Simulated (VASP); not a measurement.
# Ru (P-3m1) in VASP: notebook

The runs below take Ru through single point, with PBE.

All numbers are computed with VASP 6.6.1; they aren't measurements. Logs are shortened: lines on timing, memory, paths and dates and some standing lists are left out, and cuts for length are marked.

### 1 The cell of the first run

Symmetry: P-3m1, No. 164, trigonal system. The conventional cell has a = 2.720 Å, b = 2.720 Å, c = 4.297 Å, α = 90.00°, β = 90.00°, γ = 120.00°. Within 3.4 Å of Ru (site symmetry 3m) lie 12 Ru at 2.58 to 2.74 Å.

### 2 Single point, PBE (atoms displaced along a vibrational mode)

The input, INCAR:

```
PREC     = Accurate       # precision mode
ENCUT    = 520            # plane-wave cutoff, eV
EDIFF    = 1E-6           # SCF threshold, eV
ISMEAR   = 0              # smearing method
SIGMA    = 0.15           # smearing width, eV
LREAL    = F              # projectors in reciprocal space
LASPH    = T              # aspherical terms in the spheres
NELM     = 80             # most SCF steps
ALGO     = Fast           # electronic algorithm
ISIF     = 2              # what is computed and relaxed
LWAVE    = F              # write WAVECAR
LCHARG   = F              # write CHGCAR
GGA      = PE             # functional
NBANDS   = 21             # bands
```

The input, KPOINTS:

```
regular mesh
0
Gamma
  24 24 14
```

The input, POSCAR:

```
Ru
1.0
    2.7200250909      0.0000000000      0.0000000000
   -1.3600125454      2.3556108276      0.0000000000
    0.0000000000      0.0000000000      4.2967694965
Ru
2
Direct
    0.3333333333      0.6666666667      0.2616366494
    0.6666666667      0.3333333333      0.7383633506
```

Potentials or basis: VASP PAW PBE potentials, release 64 (Ru_pv).

Run with:

```console
cat potpaw_PBE.64/Ru_pv/POTCAR > POTCAR
mpirun -np 1 vasp_std > vasp.out
```

OUTCAR:

```text
PREC = Accurate
   ENCUT = 520
   EDIFF = 1E-6
   ISMEAR = 0
   LREAL = F
   LASPH = T
   NELM = 80
   ISIF = 2
   GGA = PE

 ion  position               nearest neighbor table
   1  0.333  0.667  0.262-   2 2.58   2 2.58   2 2.58   2 2.74   2 2.74   2 2.74
   2  0.667  0.333  0.738-   1 2.58   1 2.58   1 2.58   1 2.74   1 2.74   1 2.74

  LATTYP: Found a hexagonal cell.
 ALAT       =     2.7200250909
 C/A-ratio  =     1.5796800959

  Lattice vectors:

 A1 = (   2.7200250909,   0.0000000000,   0.0000000000)
 A2 = (  -1.3600125454,   2.3556108276,   0.0000000000)
 A3 = (   0.0000000000,   0.0000000000,   4.2967694965)

Analysis of symmetry for initial positions (statically):
=====================================================================
 Subroutine PRICEL returns:
 Original cell was already a primitive cell.

 Routine SETGRP: Setting up the symmetry group for a
 hexagonal supercell.

 Subroutine GETGRP returns: Found 12 space group operations
 (whereof 12 operations were pure point group operations)
 out of a pool of 24 trial point group operations.

The static configuration has the point symmetry D_3d.

Analysis of symmetry for dynamics (positions and initial velocities):
=====================================================================
 Subroutine PRICEL returns:
 Original cell was already a primitive cell.

 Routine SETGRP: Setting up the symmetry group for a
 hexagonal supercell.

 Subroutine GETGRP returns: Found 12 space group operations
 (whereof 12 operations were pure point group operations)
 out of a pool of 24 trial point group operations.

The dynamic configuration has the point symmetry D_3d.

 Subroutine INISYM returns: Found 12 space group operations
 (whereof 12 operations are pure point group operations),
 and found     1 'primitive' translations

----------------------------------------------------------------------------------------

                                     Primitive cell

  volume of cell :      27.5308

  direct lattice vectors                    reciprocal lattice vectors
     2.720025091  0.000000000  0.000000000     0.367643667  0.212259170  0.000000000
    -1.360012545  2.355610828  0.000000000     0.000000000  0.424518341  0.000000000
     0.000000000  0.000000000  4.296769496     0.000000000  0.000000000  0.232732987
[... 73 lines left out ...]
   NGXF,Y,Z  is equivalent  to a cutoff of  24.45, 24.45, 24.76 a.u.
 SYSTEM =  unknown system
   PREC   = accura    normal or accurate (medium, high low for compatibility)
   ISTART =      0    job   : 0-new  1-cont  2-samecut
   ICHARG =      2    charge: 1-file 2-atom 10-const
   ISPIN  =      1    spin polarized calculation?
   LNONCOLLINEAR =      F non collinear calculations
   LSORBIT =      F    spin-orbit coupling
   LASPH  =      T    aspherical Exc in radial PAW
   ENCUT  =  520.0 eV  38.22 Ry    6.18 a.u.   5.06  5.06  7.99*2*pi/ulx,y,z
   NELM   =     80;   NELMIN=  2; NELMDL= -5     # of ELM steps
   EDIFF  = 0.1E-05   stopping-criterion for ELM
   LREAL  =      F    real-space projection
   EDIFFG = 0.1E-04   stopping-criterion for IOM
   NSW    =      0    number of steps for IOM
   IBRION =     -1    ionic relax: 0-MD 1-quasi-New 2-CG
   NFREE  =      0    steps in history (QN), initial steepest desc. (CG)
   ISIF   =      2    stress and relaxation
   ISYM   =      2    0-nonsym 1-usesym 2-fastsym
   POTIM  = 0.5000    time-step for ionic-motion
   TEBEG  =    0.0;   TEEND  =   0.0 temperature during run
   PSTRESS=    0.0 pullay stress
   NELECT =      28.0000    total number of electrons
   NUPDOWN=      -1.0000    fix difference up-down
   EMIN   =  10.00;   EMAX   =-10.00  energy-range for DOS
   EFERMI =   0.00;   METHOD = LEGACY
   ISMEAR =     0;   SIGMA  =   0.15  broadening in eV -4-tet -1-fermi 0-gaus
   EFERMI_NEDOS =   21; number of points for ismear=-14 and -15
   IALGO  =     68    algorithm
   IMIX   =      4    mixing-type and parameters
     AMIX     =   0.40;   BMIX     =  1.00
     AMIX_MAG =   1.60;   BMIX_MAG =  1.00
  volume/ion in A,a.u.               =      13.77        92.89
  Fermi-wavevector in a.u.,A,eV,Ry     =   1.646347  3.111144 36.878020  2.710458
  Thomas-Fermi vector in A             =   2.735990
   LORBIT       =      0    0 simple, 1 ext, 2 COOP (PROOUT), +10 PAW based schemes
   GGA     = PE    functional components
   LHFCALC =     F    Hartree Fock is set to
   AEXX    =    0.0000 exact exchange contribution
   IVDW    =     0    specifies the selected vdW correction
   LEPSILON=     F    determine dielectric tensor
   LRPA    =     F    only Hartree local field effects (RPA)
 non-spin polarized calculation
 RMM-DIIS sequential band-by-band and
 Gauss-broadening in eV      SIGMA  =   0.15
  energy-cutoff  :      520.00
  volume of cell :       27.53
 maximum number of plane-waves:       762
   NGX = 11   NGY = 11   NGZ = 15

 number of electron      28.0000005 magnetization

 Free energy of the ion-electron system (eV)
  ---------------------------------------------------
  ext. energy  EPLUGINS =         0.00000000
  ---------------------------------------------------
  free energy    TOTEN  =       -18.41669124 eV

  energy without entropy =      -18.39498192  energy(sigma->0) =      -18.40583658

 E-fermi :  12.6155     XC(G=0): -14.0275

 val. band max:       12.6131831757   @ k =   0.2500   0.0417   0.2143
 cond. band min:      12.6161273835   @ k =   0.0000   0.2917   0.0714
 fundamental gap:      0.0029442078
 Fermi energy:        12.6154931453

 k-point     1 :       0.0000    0.0000    0.0000
  band No.  band energies     occupation
      1     -31.0271      2.00000
      2     -30.1259      2.00000
      3     -30.1259      2.00000
      4     -29.9492      2.00000
      5     -29.9492      2.00000
      6     -29.9012      2.00000
[... 565 lines left out ...]
     20      24.8188      0.00000
     21      25.3365      0.00000

 [... further k-points ...]
[... 5 lines left out ...]
  --------------------------------------------------------------------------------------
  -------------------------------------------------------------------------------------
  Total        0.1971884      0.1971884      0.5137690      0.0000000     -0.0000000      0.0000000
  in kB       11.4755487     11.4755487     29.8992279      0.0000000     -0.0000000      0.0000000
  external PRESSURE =      17.6167751 kB  Pullay stress =       0.0000000 kB

 VOLUME and BASIS-vectors are now :
 -----------------------------------------------------------------------------
  energy-cutoff  :      520.00
  volume of cell :       27.53
      direct lattice vectors                 reciprocal lattice vectors
     2.720025091  0.000000000  0.000000000     0.367643667  0.212259170  0.000000000
    -1.360012545  2.355610828  0.000000000     0.000000000  0.424518341  0.000000000
     0.000000000  0.000000000  4.296769496     0.000000000  0.000000000  0.232732987

 POSITION                                       TOTAL-FORCE (eV/Angst)
 -----------------------------------------------------------------------------------
     -0.00000      1.57041      1.12419         0.000000      0.000000     -1.208281
      1.36001      0.78520      3.17258        -0.000000     -0.000000      1.208281
 -----------------------------------------------------------------------------------
    total drift:                                0.000000     -0.000000      0.000000

  FREE ENERGIE OF THE ION-ELECTRON SYSTEM (eV)
  ---------------------------------------------------
  free  energy   TOTEN  =       -18.4166912424 eV

  energy  without entropy=      -18.3949819155  energy(sigma->0) =      -18.40583658
```

OSZICAR:

```text
N       E                     dE             d eps       ncg     rms          rms(c)
DAV:   1     0.286655739066E+03    0.28666E+03   -0.17588E+04 32656   0.148E+03
DAV:   2    -0.139796791394E+02   -0.30064E+03   -0.29157E+03 33442   0.444E+02
DAV:   3    -0.197226555961E+02   -0.57430E+01   -0.57093E+01 38177   0.687E+01
DAV:   4    -0.197658051403E+02   -0.43150E-01   -0.43093E-01 41068   0.569E+00
DAV:   5    -0.197663503394E+02   -0.54520E-03   -0.54148E-03 37233   0.572E-01    0.174E+01
RMM:   6    -0.185036512511E+02    0.12627E+01   -0.27604E+00 33250   0.139E+01    0.466E+00
RMM:   7    -0.184235447253E+02    0.80107E-01   -0.36202E-01 35593   0.450E+00    0.100E+00
RMM:   8    -0.184173807451E+02    0.61640E-02   -0.21194E-02 36950   0.137E+00    0.476E-01
RMM:   9    -0.184166644774E+02    0.71627E-03   -0.23284E-03 37162   0.438E-01    0.650E-02
RMM:  10    -0.184166945735E+02   -0.30096E-04   -0.34303E-04 38005   0.176E-01    0.164E-02
RMM:  11    -0.184166929249E+02    0.16486E-05   -0.53911E-05 39987   0.556E-02    0.493E-03
RMM:  12    -0.184166913281E+02    0.15968E-05   -0.93864E-06 38962   0.237E-02    0.193E-03
RMM:  13    -0.184166912424E+02    0.85702E-07   -0.89658E-07 26739   0.730E-03
   1 F= -.18416691E+02 E0= -.18405837E+02  d E =-.217093E-01
```

Wall time 3.4 min (1 thread of Intel Xeon Platinum 8488C (Sapphire Rapids), shared host); peak memory 0.43 GiB.

Results:

```yaml
Free_energy: -18.4167 eV
Pressure: 1.8 GPa
Largest_force: 1.208 eV/Å
Band_gap_on_the_k_mesh: zero (bands 14 and 15 overlap by 2.90 eV)
```

Forces in eV/Å, atoms in the order of the input:
```
Ru   0.000  0.000 -1.208
Ru   0.000  0.000  1.208
```

Caveat: the cell differs from its parent crystal (atoms displaced along a vibrational mode); forces of over 1 eV/Å act on the atoms, so gaps and moduli don't describe the material at rest.

### 3 Single point, PBE (atoms displaced along a vibrational mode)

The input, INCAR:

```
SYSTEM = Ru
PREC = Accurate ; ENCUT = 520
EDIFF = 1E-7 ; ISMEAR = 0
SIGMA = 0.15 ; LREAL = .FALSE.
LASPH = .TRUE. ; NELM = 60
ALGO = Fast ; ISIF = 2
LWAVE = .FALSE. ; LCHARG = .FALSE.
GGA = PE ; NBANDS = 21
```

The input, KPOINTS:

```
Automatic mesh
0
G
  24 24 14
  0 0 0
```

The input, POSCAR:

```
Ru
1.0
    2.7200250909      0.0000000000      0.0000000000
   -1.3600125454      2.3556108276      0.0000000000
    0.0000000000      0.0000000000      4.2967694965
Ru
2
Direct
    0.3333333333      0.6666666667      0.2558183247
    0.6666666667      0.3333333333      0.7441816753
```

Potentials or basis: VASP PAW PBE potentials, release 64 (Ru_pv).

Run with:

```console
cat potpaw_PBE.64/Ru_pv/POTCAR > POTCAR
mpirun -np 1 vasp_std > vasp.out
```

It took 5.7 min on 1 thread of Oxide Virtual Turin-like, shared host; peak memory 0.39 GiB.

It converged, with:

```yaml
Free_energy: -18.4616 eV
Pressure: 0.4 GPa
Largest_force: 0.594 eV/Å
Band_gap_on_the_k_mesh: zero (bands 14 and 15 overlap by 3.02 eV)
```

Forces on the atoms (eV/Å):
```
Ru   0.000  0.000 -0.594
Ru   0.000  0.000  0.594
```

Levels at points of the mesh, in eV from the Fermi level:
```tsv
k point	band 11	band 12	band 13	band 14	band 15	band 16	band 17	band 18
(0.00, 0.00, 0.00)	-2.36	-1.93	-1.93	-1.35	-1.35	1.15	1.15	1.30
(0.50, 0.00, 0.00)	-2.03	-1.78	-1.49	1.36	1.76	1.89	3.97	6.01
(0.00, 0.00, 0.50)	-2.74	-2.73	-2.73	-2.46	0.42	0.42	0.62	0.62
(0.50, 0.00, 0.50)	-1.27	-0.85	0.39	0.46	1.58	1.65	3.18	3.47
```

Caveat: the cell differs from its parent crystal (atoms displaced along a vibrational mode).
